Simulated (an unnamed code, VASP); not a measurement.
# One calculation of CaAl4O, two programs

INCAR

```
SYSTEM = CaAl4O
PREC     = Accurate       ! precision mode
ENCUT    = 600            ! plane-wave cutoff, eV
EDIFF    = 1E-6           ! SCF threshold, eV
ISMEAR   = 0              ! smearing method
SIGMA    = 0.1            ! smearing width, eV
LREAL    = .False.        ! projectors in reciprocal space
LASPH    = .True.         ! aspherical terms in the spheres
NELM     = 80             ! most SCF steps
ALGO     = Normal         ! electronic algorithm
ISIF     = 3              ! what is computed and relaxed
LWAVE    = .False.        ! write WAVECAR
LCHARG   = .False.        ! write CHGCAR
GGA      = PE             ! functional
IBRION   = 2              ! ionic algorithm
NSW      = 90             ! ionic steps
EDIFFG   = -0.04          ! ionic threshold
```

KPOINTS

```
Automatic mesh
0
Gamma
  4 4 2
  0 0 0
```

File POSCAR:

```
CaAl4O
1.0
    4.1434268214      0.0000000000      0.0000000000
    0.0446553889      5.7204162149      0.0000000000
    0.4735495375      0.1730991015     10.0171316316
Ca Al O
2 8 2
Direct
    0.9247082115      0.5094830040      0.5070687765
    0.9921986660      0.0123778772      0.0101956820
    0.9515728670      0.9882233355      0.6697698296
    0.9377589422      0.5099701565      0.1765671483
    0.4823425238      0.5458437216      0.0124442229
    0.4767592128      0.9996890285      0.4975514425
    0.4378495891      0.2645877238      0.7274214915
    0.4348096112      0.7516519293      0.2662255676
    0.4432155565      0.7384793479      0.7556020940
    0.4320491113      0.2657687157      0.2738791126
    0.2947715896      0.3987109560      0.8808733116
    0.1919641188      0.0152142040      0.2224013209
```

Input for the unnamed code:

```yaml
crystal:
  lattice:
    - [4.1434268214, 0.0, 0.0]
    - [0.0446553889, 5.7204162149, 0.0]
    - [0.4735495375, 0.1730991015, 10.0171316316]
  atoms:
    - { symbol: Ca, position: [0.9247082115, 0.509483004, 0.5070687765] }
    - { symbol: Ca, position: [0.992198666, 0.0123778772, 0.010195682] }
    - { symbol: Al, position: [0.951572867, 0.9882233355, 0.6697698296] }
    - { symbol: Al, position: [0.9377589422, 0.5099701565, 0.1765671483] }
    - { symbol: Al, position: [0.4823425238, 0.5458437216, 0.0124442229] }
    - { symbol: Al, position: [0.4767592128, 0.9996890285, 0.4975514425] }
    - { symbol: Al, position: [0.4378495891, 0.2645877238, 0.7274214915] }
    - { symbol: Al, position: [0.4348096112, 0.7516519293, 0.2662255676] }
    - { symbol: Al, position: [0.4432155565, 0.7384793479, 0.755602094] }
    - { symbol: Al, position: [0.4320491113, 0.2657687157, 0.2738791126] }
    - { symbol: O, position: [0.2947715896, 0.398710956, 0.8808733116] }
    - { symbol: O, position: [0.1919641188, 0.015214204, 0.2224013209] }
basis:
  ecutwfc: 420
kpoints:
  mp_grid: { grid: [4, 4, 2] }
hamiltonian:
  xc: pbe
scf:
  occupations: { method: gaussian, width: 0.1 }
  lower_state_search: "off"
output:
  forces: true
  stress: true
  eigenvalues: true
relax:
  adjacent_minimum: "off"
  f_tol: 0.04
  max_steps: 70
  cell: { stress_tol: 0.4 }
```

Change from the starting cell: the structure that the rattled cell fell into.

Alike in both runs: task relaxation of cell and atoms; functional PBE; k mesh 4 × 4 × 2; occupations gaussian, width 0.1 eV; no spin polarisation.

|  | VASP | unnamed code |
| --- | --- | --- |
| version | VASP 6.6.1 | unnamed code |
| potentials or method | VASP PAW PBE potentials, release 64 (Ca_sv, Al, O) | scalar-relativistic, plane waves, PAW |
| plane-wave cutoff (eV) | 600 | 420 |
| valence electrons in the cell | 56 | 56 |

```csv
,VASP,unnamed code,unnamed code less VASP
"gap on the k mesh at the Fermi level, each at its own relaxed structure (eV)",none,none,-
relaxed volume (Å³/atom),19.69,19.69,+0.006
relaxed length of the cell vector where the two differ most in proportion (Å),5.911,5.908,-0.0031
```

A gap of «none» marks a metal or a gap that the smearing closes.

The k mesh is coarse, so the values compare programs but aren't converged.

How long it took:

|  | unnamed code | VASP |
| --- | --- | --- |
| wall time | 7.5 min | not given |
| run on | 1 thread | 1 core |
| processor | Intel Xeon at 2.5 GHz (Skylake/Cascade Lake) | Intel Xeon Platinum 8488C (Sapphire Rapids) |
| launch command | `dft run input.yaml --threads 1 --pin off --max-ram 2560MiB --backend cpu --events-out ev --progress --plain --runs-dir out` | `mpirun -np 1 vasp_std > vasp.out` |

Each run was timed once on a shared host, so it is rough. The unnamed code's time covers its whole relaxation, of 12 steps. The unnamed code was a development build.
